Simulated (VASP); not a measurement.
# KCl (I4/mmm) in VASP: a series of runs, part 2 of 2

VASP 6.6.1.

### Step 4. Single point, PBE

This run uses another cell than the first one, of 32.60 Å³/atom.

The input, INCAR:

```
SYSTEM = KCl
PREC = Accurate
ENCUT = 500
EDIFF = 1E-6
ISMEAR = 0
SIGMA = 0.1
LREAL = .False.
LASPH = .True.
NELM = 120
ALGO = Normal
ISIF = 2
LWAVE = .False.
LCHARG = .False.
GGA = PE
NBANDS = 24
GGA_COMPAT = .False.
```

The input, KPOINTS:

```
regular mesh
0
Gamma
  4 4 4
  0 0 0
```

The input, POSCAR:

```
KCl
1.0
    4.5324296884      0.0000000000      0.0000000000
    0.0000000000      4.5324296884      0.0000000000
    0.0000000000      0.0000000000      6.3474606348
K Cl
2 2
Direct
    0.0000000000      0.0000000000      0.0000000000
    0.5000000000      0.5000000000      0.5000000000
    0.5000000000      0.5000000000      0.0000000000
    0.0000000000      0.0000000000      0.5000000000
```

Potentials or basis: VASP PAW PBE potentials, release 64 (K_sv, Cl).

On the command line:

```
$ cat potpaw_PBE.64/K_sv/POTCAR potpaw_PBE.64/Cl/POTCAR > POTCAR
$ mpirun -np 1 vasp_std > vasp.out
```

OUTCAR:

```text
SYSTEM = KCl
   PREC = Accurate
   ENCUT = 500
   EDIFF = 1E-6
   ISMEAR = 0
   LREAL = .False.
   LASPH = .True.
   NELM = 120
   ISIF = 2
   GGA = PE

 ion  position               nearest neighbor table
   1  0.000  0.000  0.000-   4 3.17   4 3.17   3 3.20   3 3.20   3 3.20   3 3.20
   2  0.500  0.500  0.500-   3 3.17   3 3.17   4 3.20   4 3.20   4 3.20   4 3.20
   3  0.500  0.500  0.000-   2 3.17   2 3.17   1 3.20   1 3.20   1 3.20   1 3.20
   4  0.000  0.000  0.500-   1 3.17   1 3.17   2 3.20   2 3.20   2 3.20   2 3.20

  LATTYP: Found a simple tetragonal cell.
 ALAT       =     4.5324296884
 C/A-ratio  =     1.4004542974

  Lattice vectors:

 A1 = (   4.5324296884,   0.0000000000,   0.0000000000)
 A2 = (   0.0000000000,   4.5324296884,   0.0000000000)
 A3 = (   0.0000000000,   0.0000000000,   6.3474606348)

Analysis of symmetry for initial positions (statically):
=====================================================================
 Subroutine PRICEL returns following result:

  LATTYP: Found a body centered tetragonal cell.
 ALAT       =     4.5324296884
 C/A-ratio  =     1.4004542974

  Lattice vectors:

 A1 = (  -2.2662148442,  -2.2662148442,  -3.1737303174)
 A2 = (   2.2662148442,   2.2662148442,  -3.1737303174)
 A3 = (   2.2662148442,  -2.2662148442,   3.1737303174)

   2 primitive cells build up your supercell.

 Routine SETGRP: Setting up the symmetry group for a
 simple tetragonal supercell.

 Subroutine GETGRP returns: Found 16 space group operations
 (whereof 16 operations were pure point group operations)
 out of a pool of 16 trial point group operations.

The static configuration has the point symmetry D_4h.

Analysis of symmetry for dynamics (positions and initial velocities):
=====================================================================
 Subroutine PRICEL returns following result:

  LATTYP: Found a body centered tetragonal cell.
 ALAT       =     4.5324296884
 C/A-ratio  =     1.4004542974

  Lattice vectors:

 A1 = (  -2.2662148442,  -2.2662148442,  -3.1737303174)
 A2 = (   2.2662148442,   2.2662148442,  -3.1737303174)
 A3 = (   2.2662148442,  -2.2662148442,   3.1737303174)

   2 primitive cells build up your supercell.

 Routine SETGRP: Setting up the symmetry group for a
 simple tetragonal supercell.

 Subroutine GETGRP returns: Found 16 space group operations
 (whereof 16 operations were pure point group operations)
 out of a pool of 16 trial point group operations.

The dynamic configuration has the point symmetry D_4h.

 Subroutine INISYM returns: Found 16 space group operations
 (whereof 16 operations are pure point group operations),
 and found     2 'primitive' translations

----------------------------------------------------------------------------------------

                                     Primitive cell

  volume of cell :      65.1977

  direct lattice vectors                    reciprocal lattice vectors
    -2.266214844 -2.266214844 -3.173730317     0.000000000 -0.220632215 -0.157543317
     2.266214844  2.266214844 -3.173730317     0.220632215  0.000000000 -0.157543317
[... 34 lines left out ...]

 Subroutine IBZKPT returns following result:
 ===========================================

 Found     18 irreducible k-points:

 Following reciprocal coordinates:
            Coordinates               Weight
  0.000000  0.000000  0.000000      1.000000
  0.250000  0.000000  0.000000      4.000000
  0.500000  0.000000  0.000000      2.000000
  0.250000  0.250000  0.000000      4.000000
  0.500000  0.250000  0.000000      4.000000
  0.500000  0.500000  0.000000      1.000000
[... 10 lines left out ...]
  0.500000  0.250000  0.500000      4.000000
  0.500000  0.500000  0.500000      1.000000
   k-points           NKPTS =     18   k-points in BZ     NKDIM =     18   number of bands    NBANDS=     24
   number of dos      NEDOS =    301   number of ions     NIONS =      4
   total plane-waves  NPLWV =  62208
   dimension x,y,z NGX =    36 NGY =   36 NGZ =   48
   dimension x,y,z NGXF=    72 NGYF=   72 NGZF=   96
   ions per type =               2   2
   NGX,Y,Z   is equivalent  to a cutoff of  13.20, 13.20, 12.57 a.u.
   NGXF,Y,Z  is equivalent  to a cutoff of  26.41, 26.41, 25.14 a.u.
 SYSTEM =  KCl
   PREC   = accura    normal or accurate (medium, high low for compatibility)
   ISTART =      0    job   : 0-new  1-cont  2-samecut
   ICHARG =      2    charge: 1-file 2-atom 10-const
   ISPIN  =      1    spin polarized calculation?
   LNONCOLLINEAR =      F non collinear calculations
   LSORBIT =      F    spin-orbit coupling
   LASPH  =      T    aspherical Exc in radial PAW
   ENCUT  =  500.0 eV  36.75 Ry    6.06 a.u.   8.26  8.26 11.57*2*pi/ulx,y,z
   NELM   =    120;   NELMIN=  2; NELMDL= -5     # of ELM steps
   EDIFF  = 0.1E-05   stopping-criterion for ELM
   LREAL  =      F    real-space projection
   EDIFFG = 0.1E-04   stopping-criterion for IOM
   NSW    =      0    number of steps for IOM
   IBRION =     -1    ionic relax: 0-MD 1-quasi-New 2-CG
   NFREE  =      0    steps in history (QN), initial steepest desc. (CG)
   ISIF   =      2    stress and relaxation
   ISYM   =      2    0-nonsym 1-usesym 2-fastsym
   POTIM  = 0.5000    time-step for ionic-motion
   TEBEG  =    0.0;   TEEND  =   0.0 temperature during run
   PSTRESS=    0.0 pullay stress
   NELECT =      32.0000    total number of electrons
   NUPDOWN=      -1.0000    fix difference up-down
   EMIN   =  10.00;   EMAX   =-10.00  energy-range for DOS
   EFERMI =   0.00;   METHOD = LEGACY
   ISMEAR =     0;   SIGMA  =   0.10  broadening in eV -4-tet -1-fermi 0-gaus
   EFERMI_NEDOS =   21; number of points for ismear=-14 and -15
   IALGO  =     38    algorithm
   IMIX   =      4    mixing-type and parameters
     AMIX     =   0.40;   BMIX     =  1.00
     AMIX_MAG =   1.60;   BMIX_MAG =  1.00
  volume/ion in A,a.u.               =      32.60       219.99
  Fermi-wavevector in a.u.,A,eV,Ry     =   1.024953  1.936881 14.293320  1.050529
  Thomas-Fermi vector in A             =   2.158768
   LORBIT       =      0    0 simple, 1 ext, 2 COOP (PROOUT), +10 PAW based schemes
   GGA     = PE    functional components
   LHFCALC =     F    Hartree Fock is set to
   AEXX    =    0.0000 exact exchange contribution
   IVDW    =     0    specifies the selected vdW correction
   LEPSILON=     F    determine dielectric tensor
   LRPA    =     F    only Hartree local field effects (RPA)
 non-spin polarized calculation
 Gauss-broadening in eV      SIGMA  =   0.10
  energy-cutoff  :      500.00
  volume of cell :      130.40
 maximum number of plane-waves:      3340
 NGX is ok and might be reduce to    36

 number of electron      31.9999997 magnetization

 Free energy of the ion-electron system (eV)
  ---------------------------------------------------
  ext. energy  EPLUGINS =         0.00000000
  ---------------------------------------------------
  free energy    TOTEN  =       -13.62084258 eV

  energy without entropy =      -13.62084258  energy(sigma->0) =      -13.62084258

 E-fermi :  -1.4622     XC(G=0):  -7.3552

 val. band max:       -2.0131786869   @ k =   0.0000   0.0000   0.0000
 cond. band min:       3.0170016810   @ k =   0.0000   0.0000   0.0000
 fundamental gap:      5.0301803679
 Fermi energy:        -1.4621592583

 k-point     1 :       0.0000    0.0000    0.0000
  band No.  band energies     occupation
      1     -29.3277      2.00000
      2     -29.3167      2.00000
      3     -14.0852      2.00000
      4     -13.9944      2.00000
      5     -12.9054      2.00000
      6     -12.8358      2.00000
[... 475 lines left out ...]
     23       7.6268      0.00000
     24       7.6268      0.00000

------------------------ aborting loop because EDIFF is reached ----------------------------------------

  FORCE on cell =-STRESS in cart. coord.  units (eV):
  Direction    XX          YY          ZZ          XY          YZ          ZX
  --------------------------------------------------------------------------------------
  -------------------------------------------------------------------------------------
  Total       -0.1215087     -0.1215087      0.1187063      0.0000000      0.0000000      0.0000000
  in kB       -1.4929862     -1.4929862      1.4585524      0.0000000      0.0000000      0.0000000
  external PRESSURE =      -0.5091400 kB  Pullay stress =       0.0000000 kB

 VOLUME and BASIS-vectors are now :
 -----------------------------------------------------------------------------
  energy-cutoff  :      500.00
  volume of cell :      130.40
      direct lattice vectors                 reciprocal lattice vectors
     4.532429688  0.000000000  0.000000000     0.220632215  0.000000000  0.000000000
     0.000000000  4.532429688  0.000000000     0.000000000  0.220632215  0.000000000
     0.000000000  0.000000000  6.347460635     0.000000000  0.000000000  0.157543317

 POSITION                                       TOTAL-FORCE (eV/Angst)
 -----------------------------------------------------------------------------------
      0.00000      0.00000      0.00000         0.000000     -0.000000     -0.000000
      2.26621      2.26621      3.17373        -0.000000      0.000000      0.000000
      2.26621      2.26621      0.00000         0.000000     -0.000000     -0.000000
      0.00000      0.00000      3.17373         0.000000     -0.000000     -0.000000
 -----------------------------------------------------------------------------------
    total drift:                                0.000000      0.000000      0.000000

  FREE ENERGIE OF THE ION-ELECTRON SYSTEM (eV)
  ---------------------------------------------------
  free  energy   TOTEN  =       -13.6208425769 eV

  energy  without entropy=      -13.6208425769  energy(sigma->0) =      -13.62084258
```

OSZICAR:

```text
N       E                     dE             d eps       ncg     rms          rms(c)
DAV:   1     0.229248212130E+03    0.22925E+03   -0.13968E+04   864   0.115E+03
DAV:   2     0.342366138887E+01   -0.22582E+03   -0.21320E+03  1104   0.296E+02
DAV:   3    -0.138645604069E+02   -0.17288E+02   -0.17215E+02  1424   0.703E+01
DAV:   4    -0.142188038177E+02   -0.35424E+00   -0.35373E+00  1264   0.102E+01
DAV:   5    -0.142306238689E+02   -0.11820E-01   -0.11819E-01  1288   0.141E+00    0.445E+00
DAV:   6    -0.136223550851E+02    0.60827E+00   -0.11238E+00  1064   0.408E+00    0.358E+00
DAV:   7    -0.135899080362E+02    0.32447E-01   -0.29763E-01  1160   0.226E+00    0.225E+00
DAV:   8    -0.136187085460E+02   -0.28801E-01   -0.59545E-02  1232   0.135E+00    0.435E-01
DAV:   9    -0.136188078958E+02   -0.99350E-04   -0.55158E-03  1136   0.327E-01    0.143E-01
DAV:  10    -0.136207822985E+02   -0.19744E-02   -0.20487E-03  1072   0.253E-01    0.217E-02
DAV:  11    -0.136208277302E+02   -0.45432E-04   -0.74359E-05  1400   0.371E-02    0.791E-03
DAV:  12    -0.136208432554E+02   -0.15525E-04   -0.23978E-05  1080   0.244E-02    0.886E-03
DAV:  13    -0.136208425769E+02    0.67850E-06   -0.12243E-06   928   0.648E-03
   1 F= -.13620843E+02 E0= -.13620843E+02  d E =-.128850E-15
```

Wall time 35 s (1 thread of Intel Xeon 8481C, shared host); peak memory 0.25 GiB.

What came out:

```yaml
Free_energy: -13.6208 eV
Pressure: -0.1 GPa
Band_gap_on_the_k_mesh: 5.03 eV
```

Stress tensor (GPa, compression positive):
```
-0.15  0.00  0.00
 0.00 -0.15  0.00
 0.00  0.00  0.15
```

A k mesh can miss the band edges.

### Step 5. The runs side by side

| cell | k mesh | smearing | gap on the mesh (eV) | pressure (GPa) |
| --- | --- | --- | --- | --- |
| a = 4.532, b = 4.532, c = 6.371 Å, 4 atoms | 6 × 6 × 4 | gaussian 0.02 eV | 5.02 | -0.1 |
| a = 4.532, b = 4.532, c = 6.347 Å, 4 atoms | 6 × 6 × 4 | gaussian 0.02 eV | 5.03 | -0.1 |
| a = 4.532, b = 4.532, c = 6.347 Å, 4 atoms | 4 × 4 × 4 | gaussian 0.1 eV | 5.03 | -0.1 |

Alike in all rows: task single point; level PBE; potentials or basis VASP PAW PBE potentials, release 64 (K_sv, Cl); no spin polarisation; cutoff (eV) 500.

Absolute energies hang on the potentials; compare differences alone.
